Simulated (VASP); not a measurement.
Tm:

```
CELL_PARAMETERS angstrom
-1.97055 1.97055 1.97055
1.97055 -1.97055 1.97055
1.97055 1.97055 -1.97055
ATOMIC_POSITIONS crystal
Tm 0.00000 0.00000 0.00000
```

This isn't the form of Tm at room conditions, which is hcp.

Base run:

- Program: VASP 6.6.1
- Functional: PBEsol
- Potentials or basis: VASP PAW PBE potentials, release 64 (Tm)
- Cutoff: 600 eV
- k mesh: 7 × 7 × 7
- Occupations: fermi-dirac, width 0.05 eV
- Spin: collinear spin, ferromagnetic start
- Starting moments: [2.0] μB
- Hubbard terms: Tm f U = 6.0 eV

Its results: pressure 3.1 GPa; net moment -1.19 μB per cell; site moments Tm -1.30 μB.

Task: The run is repeated on the same cell with these changes: hubbard terms from Tm f U = 6.0 eV to Tm f U = 8.0 eV. What comes out?

Result: Pressure 1.4 GPa; net moment -1.19 μB per cell; site moments Tm -1.31 μB.

Caveats: the magnetic or orbital state may not be the lowest; the PAW data sets were made with another functional, which shifts forces and pressure a little; the cell stands under pressure (at least some runs).

Run times: of two timed runs behind this (PBEsol+U single point), the shorter took 80 s of wall time and the longer 85 s, on one MPI rank of Intel Xeon 6975P-C (Granite Rapids). Launch command: `mpirun -np 1 vasp_std > vasp.out`. The hosts were shared with other jobs, which can slow a run.
